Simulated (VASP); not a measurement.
# PbO2 (P4_2/mnm) in VASP: relaxation of cell and atoms with PBE

Aim: the relaxation of cell and atoms of PbO2 with PBE.

Program: VASP 6.6.1. These are calculated values, not measurements. Logs are shortened: lines on timing, memory, paths and dates and some standing lists are left out, and cuts for length are marked.

## (1) The cell of the first run

Symmetry: P4_2/mnm, No. 136, tetragonal system. The conventional cell has a = 4.995 Å, b = 4.995 Å, c = 3.409 Å, α = 90.00°, β = 90.00°, γ = 90.00°. Within 2.9 Å of Pb (site symmetry mmm) lie 6 O at 2.17 to 2.18 Å. Within 2.9 Å of O (site symmetry m2m) lie 3 Pb at 2.17 to 2.18 Å and 1 O at 2.72 Å.

## (2) Relaxation of cell and atoms, PBE

Contents of INCAR:

```
SYSTEM = PbO2
ALGO = Normal ; EDIFF = 1E-7
EDIFFG = -0.002 ; ENCUT = 600
GGA = PE ; IBRION = 2
ISIF = 3 ; ISMEAR = 0
LASPH = .TRUE. ; LCHARG = .FALSE.
LREAL = .FALSE. ; LWAVE = .FALSE.
NELM = 60 ; NSW = 100
PREC = Accurate ; SIGMA = 0.01
```

Contents of KPOINTS:

```
k-points
0
G
  8 8 10
  0 0 0
```

Contents of POSCAR:

```
PbO2
1.0
    4.9949598700      0.0000000000      0.0000000000
    0.0000000000      4.9949598700      0.0000000000
    0.0000000000      0.0000000000      3.4090009600
Pb O
2 4
Direct
    0.0000000000      0.0000000000      0.0000000000
    0.5000000000      0.5000000000      0.5000000000
    0.3074289600      0.3074289600      0.0000000000
    0.1925710400      0.8074289600      0.5000000000
    0.8074289600      0.1925710400      0.5000000000
    0.6925710400      0.6925710400      0.0000000000
```

Potentials or basis: VASP PAW PBE potentials, release 64 (Pb_d, O).

Started as:

```bash
cat potpaw_PBE.64/Pb_d/POTCAR potpaw_PBE.64/O/POTCAR > POTCAR
mpirun -np 1 vasp_std > vasp.out
```

OUTCAR:

```text
SYSTEM = PbO2
   EDIFF = 1E-7
   EDIFFG = -0.002
   ENCUT = 600
   GGA = PE
   IBRION = 2
   ISIF = 3
   ISMEAR = 0
   LASPH = .TRUE.
   LREAL = .FALSE.
   NELM = 60
   NSW = 100
   PREC = Accurate

 ion  position               nearest neighbor table
   1  0.000  0.000  0.000-   3 2.17   6 2.17   5 2.18   4 2.18   4 2.18   5 2.18   2 3.92   2 3.92
                             2 3.92   2 3.92   2 3.92   2 3.92   2 3.92   2 3.92
   2  0.500  0.500  0.500-   4 2.17   5 2.17   3 2.18   6 2.18   3 2.18   6 2.18   1 3.92   1 3.92
                             1 3.92   1 3.92   1 3.92   1 3.92   1 3.92   1 3.92
   3  0.307  0.307  0.000-   1 2.17   2 2.18   2 2.18
   4  0.193  0.807  0.500-   2 2.17   1 2.18   1 2.18
   5  0.807  0.193  0.500-   2 2.17   1 2.18   1 2.18
   6  0.693  0.693  0.000-   1 2.17   2 2.18   2 2.18

  LATTYP: Found a simple tetragonal cell.
 ALAT       =     4.9949598700
 C/A-ratio  =     0.6824881578

  Lattice vectors:

 A1 = (   4.9949598700,   0.0000000000,   0.0000000000)
 A2 = (   0.0000000000,   4.9949598700,   0.0000000000)
 A3 = (   0.0000000000,   0.0000000000,   3.4090009600)

Analysis of symmetry for initial positions (statically):
=====================================================================
 Subroutine PRICEL returns:
 Original cell was already a primitive cell.

 Routine SETGRP: Setting up the symmetry group for a
 simple tetragonal supercell.

 Subroutine GETGRP returns: Found 16 space group operations
 (whereof  8 operations were pure point group operations)
 out of a pool of 16 trial point group operations.

The static configuration has the point symmetry D_2h.
 The point group associated with its full space group is D_4h.

Analysis of symmetry for dynamics (positions and initial velocities):
=====================================================================
 Subroutine PRICEL returns:
 Original cell was already a primitive cell.

 Routine SETGRP: Setting up the symmetry group for a
 simple tetragonal supercell.

 Subroutine GETGRP returns: Found 16 space group operations
 (whereof  8 operations were pure point group operations)
 out of a pool of 16 trial point group operations.

The dynamic configuration has the point symmetry D_2h.
 The point group associated with its full space group is D_4h.

 Subroutine INISYM returns: Found 16 space group operations
 (whereof  8 operations are pure point group operations),
 and found     1 'primitive' translations

----------------------------------------------------------------------------------------

                                     Primitive cell

  volume of cell :      85.0533

  direct lattice vectors                    reciprocal lattice vectors
     4.994959870  0.000000000  0.000000000     0.200201809  0.000000000  0.000000000
     0.000000000  4.994959870  0.000000000     0.000000000  0.200201809  0.000000000
     0.000000000  0.000000000  3.409000960     0.000000000  0.000000000  0.293341073

  length of vectors
     4.994959870  4.994959870  3.409000960     0.200201809  0.200201809  0.293341073

  position of ions in fractional coordinates (direct lattice)
     0.000000000  0.000000000  0.000000000
     0.500000000  0.500000000  0.500000000
     0.307428960  0.307428960  0.000000000
     0.192571040  0.807428960  0.500000000
     0.807428960  0.192571040  0.500000000
     0.692571040  0.692571040  0.000000000

  ion indices of the primitive-cell ions
   primitive index   ion index
                 1           1
                 2           2
                 3           3
                 4           4
                 5           5
                 6           6

----------------------------------------------------------------------------------------

 KPOINTS: k-points

Automatic generation of k-mesh.
 Grid dimensions read from file:
 generate k-points for:    8    8   10

 Generating k-lattice:

  Cartesian coordinates                     Fractional coordinates (reciprocal lattice)
     0.025025226  0.000000000  0.000000000     0.125000000  0.000000000  0.000000000
     0.000000000  0.025025226  0.000000000     0.000000000  0.125000000  0.000000000
     0.000000000  0.000000000  0.029334107     0.000000000  0.000000000  0.100000000

  Length of vectors
     0.025025226  0.025025226  0.029334107

  Shift w.r.t. Gamma in fractional coordinates (k-lattice)
     0.000000000  0.000000000  0.000000000

 Subroutine IBZKPT returns following result:
 ===========================================

 Found     90 irreducible k-points:

 Following reciprocal coordinates:
            Coordinates               Weight
  0.000000  0.000000  0.000000      1.000000
  0.125000  0.000000  0.000000      4.000000
  0.250000  0.000000  0.000000      4.000000
  0.375000  0.000000  0.000000      4.000000
  0.500000  0.000000  0.000000      2.000000
  0.125000  0.125000  0.000000      4.000000
[... 16 lines left out ...]
  0.375000  0.125000  0.100000     16.000000
  0.500000  0.125000  0.100000      8.000000
 [... further k-points ...]
   k-points           NKPTS =     90   k-points in BZ     NKDIM =     90   number of bands    NBANDS=     31
   number of dos      NEDOS =    301   number of ions     NIONS =      6
   total plane-waves  NPLWV =  44800
   dimension x,y,z NGX =    40 NGY =   40 NGZ =   28
   dimension x,y,z NGXF=    80 NGYF=   80 NGZF=   56
   ions per type =               2   4
   NGX,Y,Z   is equivalent  to a cutoff of  13.31, 13.31, 13.65 a.u.
   NGXF,Y,Z  is equivalent  to a cutoff of  26.63, 26.63, 27.31 a.u.
 SYSTEM =  PbO2
   PREC   = accura    normal or accurate (medium, high low for compatibility)
   ISTART =      0    job   : 0-new  1-cont  2-samecut
   ICHARG =      2    charge: 1-file 2-atom 10-const
   ISPIN  =      1    spin polarized calculation?
   LNONCOLLINEAR =      F non collinear calculations
   LSORBIT =      F    spin-orbit coupling
   LASPH  =      T    aspherical Exc in radial PAW
   ENCUT  =  600.0 eV  44.10 Ry    6.64 a.u.   9.98  9.98  6.81*2*pi/ulx,y,z
   NELM   =     60;   NELMIN=  2; NELMDL= -5     # of ELM steps
   EDIFF  = 0.1E-06   stopping-criterion for ELM
   LREAL  =      F    real-space projection
   EDIFFG = -.2E-02   stopping-criterion for IOM
   NSW    =    100    number of steps for IOM
   IBRION =      2    ionic relax: 0-MD 1-quasi-New 2-CG
   NFREE  =      1    steps in history (QN), initial steepest desc. (CG)
   ISIF   =      3    stress and relaxation
   ISYM   =      2    0-nonsym 1-usesym 2-fastsym
   POTIM  = 0.5000    time-step for ionic-motion
   TEBEG  =    0.0;   TEEND  =   0.0 temperature during run
   PSTRESS=    0.0 pullay stress
   NELECT =      52.0000    total number of electrons
   NUPDOWN=      -1.0000    fix difference up-down
   EMIN   =  10.00;   EMAX   =-10.00  energy-range for DOS
   EFERMI =   0.00;   METHOD = LEGACY
   ISMEAR =     0;   SIGMA  =   0.01  broadening in eV -4-tet -1-fermi 0-gaus
   EFERMI_NEDOS =   21; number of points for ismear=-14 and -15
   IALGO  =     38    algorithm
   IMIX   =      4    mixing-type and parameters
     AMIX     =   0.40;   BMIX     =  1.00
     AMIX_MAG =   1.60;   BMIX_MAG =  1.00
  volume/ion in A,a.u.               =      14.18        95.66
  Fermi-wavevector in a.u.,A,eV,Ry     =   1.389458  2.625696 26.267337  1.930595
  Thomas-Fermi vector in A             =   2.513487
   LORBIT       =      0    0 simple, 1 ext, 2 COOP (PROOUT), +10 PAW based schemes
   GGA     = PE    functional components
   LHFCALC =     F    Hartree Fock is set to
   AEXX    =    0.0000 exact exchange contribution
   IVDW    =     0    specifies the selected vdW correction
   LEPSILON=     F    determine dielectric tensor
   LRPA    =     F    only Hartree local field effects (RPA)
 conjugate gradient relaxation of ions
 non-spin polarized calculation
 Gauss-broadening in eV      SIGMA  =   0.01
  energy-cutoff  :      600.00
  volume of cell :       85.05
 maximum number of plane-waves:      2864
 NGX is ok and might be reduce to    40

--------------------------------------- Ionic step        1  -------------------------------------------

 number of electron      52.0000009 magnetization

 Free energy of the ion-electron system (eV)
  ---------------------------------------------------
  ext. energy  EPLUGINS =         0.00000000
  ---------------------------------------------------
  free energy    TOTEN  =       -31.80234580 eV

  energy without entropy =      -31.80234234  energy(sigma->0) =      -31.80234407

------------------------ aborting loop because EDIFF is reached ----------------------------------------

  FORCE on cell =-STRESS in cart. coord.  units (eV):
  Direction    XX          YY          ZZ          XY          YZ          ZX
  --------------------------------------------------------------------------------------
  -------------------------------------------------------------------------------------
  Total        2.8734663      2.8734663      3.5815054      0.0000000      0.0000000      0.0000000
  in kB       54.1284470     54.1284470     67.4660155      0.0000000      0.0000000      0.0000000
  external PRESSURE =      58.5743032 kB  Pullay stress =       0.0000000 kB
[... 101 lines left out ...]
  FREE ENERGIE OF THE ION-ELECTRON SYSTEM (eV)
  ---------------------------------------------------
  free  energy   TOTEN  =       -31.8664165237 eV

  energy  without entropy=      -31.8663230460  energy(sigma->0) =      -31.86636978

[... ionic steps 4 to 7 ...]

--------------------------------------- Ionic step        8  -------------------------------------------

 number of electron      51.9999983 magnetization

------------------------ aborting loop because EDIFF is reached ----------------------------------------

  FORCE on cell =-STRESS in cart. coord.  units (eV):
  Direction    XX          YY          ZZ          XY          YZ          ZX
  --------------------------------------------------------------------------------------
  -------------------------------------------------------------------------------------
  Total       -0.0167981     -0.0167981     -0.0780380      0.0000000      0.0000000      0.0000000
  in kB       -0.3023897     -0.3023897     -1.4047954      0.0000000      0.0000000      0.0000000
  external PRESSURE =      -0.6698583 kB  Pullay stress =       0.0000000 kB
[... 65 lines left out ...]
  energy  without entropy=      -31.8682092863  energy(sigma->0) =      -31.86825793

--------------------------------------- Ionic step       10  -------------------------------------------

 number of electron      51.9999982 magnetization

 Free energy of the ion-electron system (eV)
  ---------------------------------------------------
  ext. energy  EPLUGINS =         0.00000000
  ---------------------------------------------------
  free energy    TOTEN  =       -31.86834471 eV

  energy without entropy =      -31.86825024  energy(sigma->0) =      -31.86829748

 E-fermi :   3.7138     XC(G=0): -10.3689

 val. band max:        3.7105702840   @ k =   0.1250   0.1250   0.0000
 cond. band min:       3.7139490545   @ k =   0.1250   0.1250   0.0000
 fundamental gap:      0.0033787705
 Fermi energy:         3.7138144303

 k-point     1 :       0.0000    0.0000    0.0000
  band No.  band energies     occupation
      1     -14.2518      2.00000
      2     -14.2140      2.00000
      3     -12.6596      2.00000
      4     -12.6596      2.00000
      5     -11.7791      2.00000
      6     -11.6296      2.00000
[... 805 lines left out ...]
     30      10.3784      0.00000
     31      12.8487      0.00000

 [... further k-points ...]
[... 5 lines left out ...]
  --------------------------------------------------------------------------------------
  -------------------------------------------------------------------------------------
  Total        0.0022637      0.0022637      0.0066664     -0.0000000      0.0000000      0.0000000
  in kB        0.0407705      0.0407705      0.1200654     -0.0000000      0.0000000      0.0000000
  external PRESSURE =       0.0672021 kB  Pullay stress =       0.0000000 kB
[... 21 lines left out ...]
  FREE ENERGIE OF THE ION-ELECTRON SYSTEM (eV)
  ---------------------------------------------------
  free  energy   TOTEN  =       -31.8683447125 eV

  energy  without entropy=      -31.8682502375  energy(sigma->0) =      -31.86829748

 reached required accuracy - stopping structural energy minimisation
```

Run time: 14 min. Hardware: 1 thread of AMD EPYC 9R45 (Zen 5), shared host; peak memory 0.35 GiB.

What came out:

```
Free energy                           : -31.8683 eV
Relaxed volume                        : 14.83 Å³/atom
Relaxed cell                          : a = 5.080 Å, b = 5.080 Å, c = 3.447 Å, α = 90.00°, β = 90.00°, γ = 90.00°
Space group after relaxing (to 0.1 Å) : P4_2/mnm (No. 136)
Energy gained by relaxing             : 11.0 meV/atom
Ionic steps                           : 10
Pressure after relaxing               : 0.0 GPa
Band gap on the k mesh                : zero (filled and empty bands touch)
```

The path:
| step | energy change (eV) | largest force (eV/Å) | pressure (GPa) | volume (Å³) |
| --- | --- | --- | --- | --- |
| 1 | 0.0000 | 0.0514 | 5.86 | 85.05 |
| 2 | -0.0303 | 0.1281 | -3.52 | 91.59 |
| 3 | -0.0641 | 0.0639 | 0.04 | 88.71 |
| 4 | -0.0641 | 0.0622 | 0.14 | 88.64 |
| 5 | -0.0653 | 0.0261 | 0.12 | 88.74 |
| 6 | -0.0657 | 0.0421 | 0.08 | 88.93 |
| 7 | -0.0658 | 0.0208 | 0.09 | 88.87 |
| 8 | -0.0660 | 0.0070 | -0.07 | 89.00 |
| 9 | -0.0660 | 0.0058 | -0.08 | 89.01 |
| 10 | -0.0660 | 0.0015 | 0.01 | 88.96 |

Final structure:
```
CELL_PARAMETERS angstrom
5.08038 0.00000 0.00000
0.00000 5.08038 0.00000
0.00000 0.00000 3.44659
ATOMIC_POSITIONS crystal
Pb 0.00000 0.00000 0.00000
Pb 0.50000 0.50000 0.50000
O 0.30789 0.30789 0.00000
O 0.19211 0.80789 0.50000
O 0.80789 0.19211 0.50000
O 0.69211 0.69211 0.00000
```

Caveat: semilocal functionals underestimate gaps, and a narrow one can read as zero; spin-orbit coupling is left out, which moves the levels of the heavy elements.
